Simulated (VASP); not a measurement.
Set up this calculation in VASP 6.6.1, as the native input.

```
Task                   : single point
Functional             : PBE
Potentials or basis    : VASP PAW PBE potentials, release 64 (Cl, H)
Cutoff                 : 520 eV
k mesh                 : 1 × 1 × 1
Occupations            : fermi-dirac, width 0.02 eV
Spin                   : no spin polarisation
Dipole correction      : no
Further INCAR settings : ALGO = Normal; EDIFF = 1e-07; NBANDS = 36
```

The structure of HCl lies in POSCAR:

```
HCl
1.0
    6.5061090000      0.0000000000      0.0000000000
    0.0000000000      6.5061090000      0.0000000000
    0.0000000000      0.0000000000      6.5061090000
Cl H
6 6
Direct
    1.1616466924      0.6245975897      0.6027719486
    0.7609309958      0.6012195615      1.0080833260
    0.4046197197      0.9564856660      0.2967364980
    0.2928939555      0.2712527564      0.8778518774
    0.6790233610      0.0312475552      0.6834345997
   -0.1177969813      0.1032568006      0.1473230774
    1.0073916684      0.5733534437      0.7007260407
    0.6002358706      0.6455163908      1.1021487651
    0.2389907701      0.9173224734      0.1768030631
    0.3578482930      0.1412518604      1.0098201552
    0.6605791572      0.1126787147      0.5037112043
   -0.1855179494      0.1048706685     -0.0563163021
```

One way to write it, as run:

INCAR

```
ALGO     = Normal         # electronic algorithm
EDIFF    = 1E-7           # SCF threshold, eV
ENCUT    = 520            # plane-wave cutoff, eV
GGA      = PE             # functional
ISIF     = 2              # what is computed and relaxed
ISMEAR   = -1             # smearing method
LASPH    = T              # aspherical terms in the spheres
LCHARG   = F              # write CHGCAR
LREAL    = F              # projectors in reciprocal space
LWAVE    = F              # write WAVECAR
NBANDS   = 36             # bands
NELM     = 100            # most SCF steps
PREC     = Accurate       # precision mode
SIGMA    = 0.02           # smearing width, eV
```

KPOINTS

```
k-points
0
Gamma
  1 1 1
```

Potentials or basis: VASP PAW PBE potentials, release 64 (Cl, H).

Command:

```console
$ cat potpaw_PBE.64/Cl/POTCAR potpaw_PBE.64/H/POTCAR > POTCAR
$ mpirun -np 1 vasp_gam > vasp.out
```

It gave:

```yaml
Pressure: 2.2 GPa
Largest_force: 2.021 eV/Å
Band_gap_on_the_k_mesh: 4.49 eV
```

Caveat: the k points lie up to 0.97 Å⁻¹ apart.

It took 19 s on 1 thread of Intel(R) Xeon(R) Platinum 8259CL CPU @ 2.50GHz (Skylake/Cascade Lake) (shared host), peak memory 0.29 GiB.
